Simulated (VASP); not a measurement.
# Sr3ZnGa2: relaxation of cell and atoms with PBE

Sr3ZnGa2:

```xyz
6
Lattice="6.4935 0.0000 0.0000 -3.2468 5.6235 0.0000 0.0000 0.0000 3.9540" Properties=species:S:1:pos:R:3 pbc="T T T"
Sr    3.2468    0.0000    1.9770
Sr    1.6234    2.8118    1.9770
Sr   -1.6234    2.8118    1.9770
Zn    0.0000    0.0000    0.0000
Ga    0.0000    3.7490    0.0000
Ga    3.2468    1.8745    0.0000
```

| Quantity | Value |
| --- | --- |
| Program | VASP 6.6.1 |
| Task | relaxation of cell and atoms |
| Functional | PBE |
| Potentials or basis | VASP PAW PBE potentials, release 64 (Sr_sv, Zn, Ga_d) |
| Cutoff | 600 eV |
| k mesh | 3 × 3 × 4 |
| Occupations | gaussian, width 0.1 eV |
| Spin | no spin polarisation |
| Dipole correction | no |
| Further INCAR settings | ALGO = Fast; EDIFF = 1e-06; IBRION = 2; EDIFFG = -0.04; NSW = 90; ISIF = 3 |

```
Relaxed volume                        : 41.93 Å³/atom
Relaxed cell                          : a = 7.961 Å, b = 7.961 Å, c = 4.584 Å, α = 90.00°, β = 90.00°, γ = 120.00°
Space group after relaxing (to 0.1 Å) : P6/mmm (No. 191)
Energy gained by relaxing             : 777.3 meV/atom
Ionic steps                           : 11
Pressure after relaxing               : -0.1 GPa
Band gap on the k mesh                : zero (bands 34 and 35 overlap by 0.80 eV)
```

The path:
| step | energy change (eV) | largest force (eV/Å) | pressure (GPa) | volume (Å³) |
| --- | --- | --- | --- | --- |
| 1 | 0.0000 | 0.0000 | 21.96 | 144.39 |
| 2 | -4.4755 | 0.0000 | 0.80 | 224.28 |
| 3 | -4.4824 | 0.0000 | 0.24 | 230.17 |
| 4 | -4.4825 | 0.0000 | 0.41 | 228.20 |
| 5 | -4.5624 | 0.0000 | 0.35 | 232.19 |
| 6 | -4.6591 | 0.0000 | 0.25 | 243.55 |
| 7 | -4.6596 | 0.0000 | 0.27 | 244.22 |
| 8 | -4.6602 | 0.0000 | 0.28 | 245.54 |
| 9 | -4.6584 | 0.0000 | 0.28 | 248.13 |
| 10 | -4.6602 | 0.0000 | 0.28 | 246.38 |
| 11 | -4.6636 | 0.0000 | -0.09 | 251.56 |

Final structure:
```
CELL_PARAMETERS angstrom
7.96072 0.00000 0.00000
-3.98036 6.89418 0.00000
0.00000 0.00000 4.58366
ATOMIC_POSITIONS crystal
Sr 0.50000 0.00000 0.50000
Sr 0.50000 0.50000 0.50000
Sr 0.00000 0.50000 0.50000
Zn 0.00000 0.00000 0.00000
Ga 0.33333 0.66667 0.00000
Ga 0.66667 0.33333 0.00000
```

Levels at points of the mesh, in eV from the Fermi level:
```csv
k point,band 33,band 34,band 35,band 36,band 37,band 38
"(0.00, 0.00, 0.00)",-0.21,-0.21,-0.21,0.71,1.52,1.68
"(0.00, 0.00, 0.50)",-0.53,-0.13,-0.11,0.14,0.14,1.13
```

Run time: 20 min on 1 thread of AMD EPYC 9R45 96-Core Processor (Zen 5), on a shared host, peak memory 0.32 GiB.

Caveat: the k points lie up to 0.34 Å⁻¹ apart in the final cell, too coarse for converged energies and pressures of a metal; the volume moved by over 15 % at a fixed basis, so the end points are rough.
